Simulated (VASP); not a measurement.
A run of VASP 6.6.1:

INCAR

```
SYSTEM = Hf3TiO3
  PREC = Accurate
  ENCUT = 600
  EDIFF = 1E-6
  ISMEAR = 0
  SIGMA = 0.2
  LREAL = .FALSE.
  LASPH = .TRUE.
  NELM = 200
  ALGO = Normal
  ISIF = 2
  LWAVE = .FALSE.
  LCHARG = .TRUE.
  ISPIN = 2
  MAGMOM = 0 0 0 1 0 0 0
  LORBIT = 11
  LMAXMIX = 4
  GGA = PE
  LELF = .TRUE.
  LVHAR = .TRUE.
  NBANDS = 43
  GGA_COMPAT = .FALSE.
```

File KPOINTS:

```
regular mesh
0
G
  4 4 4
  0 0 0
```

The input POSCAR:

```
Hf3TiO3
1.0
    6.7655803463      0.0000000000      0.0000000000
   -3.3827901731      5.8591644512      0.0000000000
    0.0000000000      0.0000000000      3.1611809505
Hf Ti O
3 1 3
Direct
    0.4904684516      0.5095315484      0.5000000000
    0.4904684516      0.9809369032      0.5000000000
    0.0190630968      0.5095315484      0.5000000000
    0.0000000000      0.0000000000      0.5000000000
    0.8360705914      0.1639294086      0.5000000000
    0.8360705914      0.6721411829      0.5000000000
    0.3278588171      0.1639294086      0.5000000000
```

Potentials or basis: VASP PAW PBE potentials, release 64 (Hf_pv, Ti_sv, O).

Launch:

```bash
$ cat potpaw_PBE.64/Hf_pv/POTCAR potpaw_PBE.64/Ti_sv/POTCAR potpaw_PBE.64/O/POTCAR > POTCAR
$ mpirun -np 1 vasp_std > vasp.out
```

Hardware: 1 thread of AMD EPYC 9755 128-Core Processor, with other jobs on the host.

Problem. Estimate the wall time of this run.

Solution. Run time: 8.2 min on 1 thread of AMD EPYC 9755 128-Core Processor, with other jobs on the host, peak memory 0.36 GiB. Counts: scf iterations 23, k points 12.
